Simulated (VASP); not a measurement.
# Cu (Fm-3m) in VASP: single point with PBEsol+D3(BJ)

Aim: the single point of Cu with PBEsol+D3(BJ).

Program: VASP 6.6.1. These are calculated values, not measurements. Logs are shortened: lines on timing, memory, paths and dates and some standing lists are left out, and cuts for length are marked.

### 1 The cell of the first run

Symmetry: Fm-3m, No. 225, cubic system. Conventional cell: a = 3.510 Å, b = 3.510 Å, c = 3.510 Å, α = 90.00°, β = 90.00°, γ = 90.00°. Cu (site symmetry m-3m) has 12 Cu at 2.48 Å within 3.3 Å.

### 2 Single point, PBEsol+D3(BJ)

INCAR reads:

```
SYSTEM = Cu
ALGO = Normal
EDIFF = 1E-6
ENCUT = 600
GGA = PS
GGA_COMPAT = .False.
ISIF = 2
ISMEAR = 0
IVDW = 12
LASPH = .True.
LCHARG = .False.
LREAL = .False.
LWAVE = .False.
NBANDS = 12
NELM = 120
PREC = Accurate
SIGMA = 0.1
```

KPOINTS reads:

```
k-points
0
Gamma
  20 20 20
  0 0 0
```

POSCAR reads:

```
Cu
1.0
    0.0000000000      1.7548243707      1.7548243707
    1.7548243707      0.0000000000      1.7548243707
    1.7548243707      1.7548243707      0.0000000000
Cu
1
Direct
    0.0000000000      0.0000000000      0.0000000000
```

Potentials or basis: VASP PAW PBE potentials, release 64 (Cu).

Launch:

```
$ cat potpaw_PBE.64/Cu/POTCAR > POTCAR
$ mpirun -np 1 vasp_std > vasp.out
```

OUTCAR:

```text
SYSTEM = Cu
   EDIFF = 1E-6
   ENCUT = 600
   GGA = PS
   ISIF = 2
   ISMEAR = 0
   IVDW = 12
   LASPH = .True.
   LREAL = .False.
   NELM = 120
   PREC = Accurate
 IVDW          = 12

 ion  position               nearest neighbor table
   1  0.000  0.000  0.000-

  LATTYP: Found a face centered cubic cell.
 ALAT       =     3.5096487414

  Lattice vectors:

 A1 = (   0.0000000000,   1.7548243707,   1.7548243707)
 A2 = (   1.7548243707,   0.0000000000,   1.7548243707)
 A3 = (   1.7548243707,   1.7548243707,   0.0000000000)

Analysis of symmetry for initial positions (statically):
=====================================================================
 Subroutine PRICEL returns:
 Original cell was already a primitive cell.

 Routine SETGRP: Setting up the symmetry group for a
 face centered cubic supercell.

 Subroutine GETGRP returns: Found 48 space group operations
 (whereof 48 operations were pure point group operations)
 out of a pool of 48 trial point group operations.

The static configuration has the point symmetry O_h .

Analysis of symmetry for dynamics (positions and initial velocities):
=====================================================================
 Subroutine PRICEL returns:
 Original cell was already a primitive cell.

 Routine SETGRP: Setting up the symmetry group for a
 face centered cubic supercell.

 Subroutine GETGRP returns: Found 48 space group operations
 (whereof 48 operations were pure point group operations)
 out of a pool of 48 trial point group operations.

The dynamic configuration has the point symmetry O_h .

 Subroutine INISYM returns: Found 48 space group operations
 (whereof 48 operations are pure point group operations),
 and found     1 'primitive' translations

----------------------------------------------------------------------------------------

                                     Primitive cell

  volume of cell :      10.8076

  direct lattice vectors                    reciprocal lattice vectors
     0.000000000  1.754824371  1.754824371    -0.284928799  0.284928799  0.284928799
     1.754824371  0.000000000  1.754824371     0.284928799 -0.284928799  0.284928799
     1.754824371  1.754824371  0.000000000     0.284928799  0.284928799 -0.284928799

  length of vectors
     2.481696425  2.481696425  2.481696425     0.493511156  0.493511156  0.493511156

  position of ions in fractional coordinates (direct lattice)
     0.000000000  0.000000000  0.000000000

  ion indices of the primitive-cell ions
[... 82 lines left out ...]
   POTIM  = 0.5000    time-step for ionic-motion
   TEBEG  =    0.0;   TEEND  =   0.0 temperature during run
   PSTRESS=    0.0 pullay stress
   NELECT =      11.0000    total number of electrons
   NUPDOWN=      -1.0000    fix difference up-down
   EMIN   =  10.00;   EMAX   =-10.00  energy-range for DOS
   EFERMI =   0.00;   METHOD = LEGACY
   ISMEAR =     0;   SIGMA  =   0.10  broadening in eV -4-tet -1-fermi 0-gaus
   EFERMI_NEDOS =   21; number of points for ismear=-14 and -15
   IALGO  =     38    algorithm
   IMIX   =      4    mixing-type and parameters
     AMIX     =   0.40;   BMIX     =  1.00
     AMIX_MAG =   1.60;   BMIX_MAG =  1.00
  volume/ion in A,a.u.               =      10.81        72.93
  Fermi-wavevector in a.u.,A,eV,Ry     =   1.646754  3.111914 36.896263  2.711799
  Thomas-Fermi vector in A             =   2.736329
   LORBIT       =      0    0 simple, 1 ext, 2 COOP (PROOUT), +10 PAW based schemes
   GGA     = PS    functional components
   LHFCALC =     F    Hartree Fock is set to
   AEXX    =    0.0000 exact exchange contribution
   IVDW    =    12    specifies the selected vdW correction
   LEPSILON=     F    determine dielectric tensor
   LRPA    =     F    only Hartree local field effects (RPA)
 non-spin polarized calculation
 Gauss-broadening in eV      SIGMA  =   0.10
  energy-cutoff  :      600.00
  volume of cell :       10.81
 maximum number of plane-waves:       371
   NGX =  9   NGY =  9   NGZ =  9

 number of electron      10.9999994 magnetization

 Free energy of the ion-electron system (eV)
  ---------------------------------------------------
  ext. energy  EPLUGINS =         0.00000000
  ---------------------------------------------------
  free energy    TOTEN  =        -4.29441656 eV

  energy without entropy =       -4.29314783  energy(sigma->0) =       -4.29378220

 E-fermi :   8.5239     XC(G=0): -13.4342

 val. band max:        8.5114550795   @ k =  -0.4500   0.1000   0.0000
 cond. band min:       8.5422833067   @ k =   0.5000   0.2500   0.1000
 fundamental gap:      0.0308282273
 Fermi energy:         8.5239358997

 k-point     1 :       0.0000    0.0000    0.0000
  band No.  band energies     occupation
      1      -1.5393      2.00000
      2       5.2360      2.00000
      3       5.2360      2.00000
      4       5.2360      2.00000
      5       6.1907      2.00000
      6       6.1907      2.00000
      7      31.8368      0.00000
      8      35.1535      0.00000
      9      35.1535      0.00000
     10      35.1535      0.00000
     11      37.7362      0.00000
     12      37.7362      0.00000
[... 331 lines left out ...]
 k-point    24 :      -0.3500    0.0500    0.0000
  band No.  band energies     occupation
      1       2.4643      2.00000
      2       5.2656      2.00000
      3       5.3124      2.00000
      4       5.4072      2.00000
      5       6.5479      2.00000
      6       6.8600      2.00000
      7      16.3509      0.00000
      8      29.3180      0.00000
      9      31.7159      0.00000
     10      33.1660      0.00000
     11      35.2756      0.00000
     12      37.1628      0.00000

 [... further k-points ...]

------------------------ aborting loop because EDIFF is reached ----------------------------------------

 Edisp (eV)   -0.57320

 E8    (eV) :    -0.3740

  FORCE on cell =-STRESS in cart. coord.  units (eV):
  Direction    XX          YY          ZZ          XY          YZ          ZX
  --------------------------------------------------------------------------------------
  -------------------------------------------------------------------------------------
  Total       0.05950     0.05950     0.05950     0.00000     0.00000    -0.00000
  in kB       8.82003     8.82003     8.82003     0.00000     0.00000    -0.00000
  external pressure =        8.82 kB  Pullay stress =        0.00 kB

 VOLUME and BASIS-vectors are now :
 -----------------------------------------------------------------------------
  energy-cutoff  :      600.00
  volume of cell :       10.81
      direct lattice vectors                 reciprocal lattice vectors
     0.000000000  1.754824371  1.754824371    -0.284928799  0.284928799  0.284928799
     1.754824371  0.000000000  1.754824371     0.284928799 -0.284928799  0.284928799
     1.754824371  1.754824371  0.000000000     0.284928799  0.284928799 -0.284928799

 POSITION                                       TOTAL-FORCE (eV/Angst)
 -----------------------------------------------------------------------------------
      0.00000      0.00000      0.00000         0.000000     -0.000000     -0.000000
 -----------------------------------------------------------------------------------
    total drift:                                0.000000      0.000000      0.000000

  FREE ENERGIE OF THE ION-ELECTRON SYSTEM (eV)
  ---------------------------------------------------
  free  energy   TOTEN  =        -4.8676163967 eV

  energy  without entropy=       -4.8663476649  energy(sigma->0) =       -4.86698203
```

stdout:

```text
POSCAR found type information on POSCAR Cu
 POSCAR found :  1 types and       1 ions
 scaLAPACK will be used
 -----------------------------------------------------------------------------
|                                                                             |
|                                                                             |
|     You enforced a specific xc type in the INCAR file but a different       |
|     I HOPE YOU KNOW WHAT YOU ARE DOING!                                     |
|                                                                             |
 -----------------------------------------------------------------------------

 LDA part: xc-table for (Slater+PW92), standard interpolation
 POSCAR, INCAR and KPOINTS ok, starting setup
 FFT: planning ... GRIDC
 FFT: planning ... GRID_SOFT
 FFT: planning ... GRID
 WAVECAR not read
 entering main loop
```

Wall time 30 s (1 thread of Intel Xeon 8481C, shared host); peak memory 0.16 GiB.

What came out:

- Free energy: -4.8676 eV
- Pressure: 0.9 GPa
- Band gap on the k mesh: zero (an odd number of electrons rules out a gap without spin polarisation)
- Dispersion energy per atom: -0.573 eV

Caveat: the PAW data sets were made with another functional, which shifts forces and pressure a little.

The gap in the log of VASP goes by the Fermi energy; the results here count the filled bands.